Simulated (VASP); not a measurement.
Mo3H2: single point with PBE

Mo3H2:

```xyz
5
Lattice="4.3166 0.0000 0.0000 -2.1583 3.7382 0.0000 0.0000 0.0000 3.4282" Properties=species:S:1:pos:R:3 pbc="T T T"
H     0.0000    2.4922    0.6585
H     2.1583    1.2461    2.7696
Mo    0.0000    0.0000    0.0000
Mo    0.0000    2.4922    2.3736
Mo    2.1583    1.2461    1.0546
```

| Property | Result |
| --- | --- |
| Program | VASP 6.6.1 |
| Task | single point |
| Functional | PBE |
| Potentials or basis | VASP PAW PBE potentials, release 64 (H, Mo_sv) |
| Cutoff | 520 eV |
| k mesh | 12 × 12 × 12 |
| Occupations | gaussian, width 0.1 eV |
| Spin | no spin polarisation |

```
Pressure               : 0.3 GPa
Largest force          : 0.006 eV/Å
Band gap on the k mesh : zero (bands 22 and 23 overlap by 1.85 eV)
```

Forces in eV/Å, atoms in the order of the input:
```
H    0.000  0.000  0.003
H    0.000  0.000 -0.003
Mo   0.000  0.000  0.000
Mo   0.000  0.000 -0.006
Mo   0.000  0.000  0.006
```

Stress tensor (GPa, compression positive):
```
0.29 0.00 0.00
0.00 0.29 0.00
0.00 0.00 0.39
```

Levels at points of the mesh, in eV from the Fermi level:
| k point | band 19 | band 20 | band 21 | band 22 | band 23 | band 24 | band 25 | band 26 |
| --- | --- | --- | --- | --- | --- | --- | --- | --- |
| (0.00, 0.00, 0.00) | -2.63 | -2.19 | -2.19 | -0.64 | 0.78 | 0.78 | 1.09 | 1.09 |
| (0.50, 0.00, 0.00) | -1.96 | -1.91 | -1.26 | -0.62 | 0.36 | 0.76 | 0.94 | 1.26 |
| (0.00, 0.00, 0.50) | -2.78 | -2.78 | -0.47 | 0.28 | 1.72 | 1.92 | 1.98 | 1.98 |
| (0.50, 0.00, 0.50) | -2.65 | -2.35 | -1.49 | 0.35 | 0.71 | 0.73 | 1.07 | 1.20 |

Run time: 2.1 min on 1 thread of AMD EPYC 9R45 96-Core Processor (Zen 5) (shared host), peak memory 0.33 GiB.
